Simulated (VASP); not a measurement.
## Mn: single point with LDA

Mn:

```
Mn
1.0
    -1.54050    1.54050    1.54050
     1.54050   -1.54050    1.54050
     1.54050    1.54050   -1.54050
Mn
1
Direct
  0.00000 0.00000 0.00000
```

This isn't the form of Mn at room conditions, which is a 58-atom cubic cell.

```
Program                : VASP 6.6.1
Task                   : single point
Functional             : LDA
Potentials or basis    : VASP PAW LDA potentials, release 64 (Mn_pv)
Cutoff                 : 500 eV
k mesh                 : 10 × 10 × 10
Occupations            : fermi-dirac, width 0.1 eV
Spin                   : collinear spin, ferromagnetic start
Starting moments       : [2.8] μB
Dipole correction      : no
Further INCAR settings : ALGO = Normal; EDIFF = 1e-06; NBANDS = 16
```

- Pressure: -47.4 GPa
- Net moment: 1.26 μB per cell
- Site moments: Mn +1.25 μB
- Valence electrons inside the program's atomic spheres: Mn 11.55

Levels at points of the mesh, in eV from the Fermi level:
Spin up:
| k point | band 4 | band 5 | band 6 | band 7 | band 8 | band 9 | band 10 | band 11 |
| --- | --- | --- | --- | --- | --- | --- | --- | --- |
| (0.00, 0.00, 0.00) | -6.99 | -1.23 | -1.23 | -1.23 | -0.11 | -0.11 | 21.41 | 21.41 |
| (0.50, 0.00, 0.00) | -3.52 | -2.14 | -0.11 | 0.05 | 0.67 | 1.00 | 6.35 | 15.81 |
| (0.50, 0.50, 0.50) | -3.26 | -3.26 | 0.78 | 0.78 | 0.78 | 8.47 | 8.47 | 8.47 |
Spin down:
```tsv
k point	band 4	band 5	band 6	band 7	band 8	band 9
(0.00, 0.00, 0.00)	-6.77	-0.26	-0.26	-0.26	1.16	1.16
(0.50, 0.00, 0.00)	-2.84	-1.24	0.88	1.09	1.34	2.12
(0.50, 0.50, 0.50)	-2.36	-2.36	1.88	1.88	1.88	8.73
```

Wall time 14 s on 1 thread of AMD EPYC 7R13 Processor (Zen 3), on a shared host, peak memory 0.1 GiB.

Caveat: the cell stands under tension.
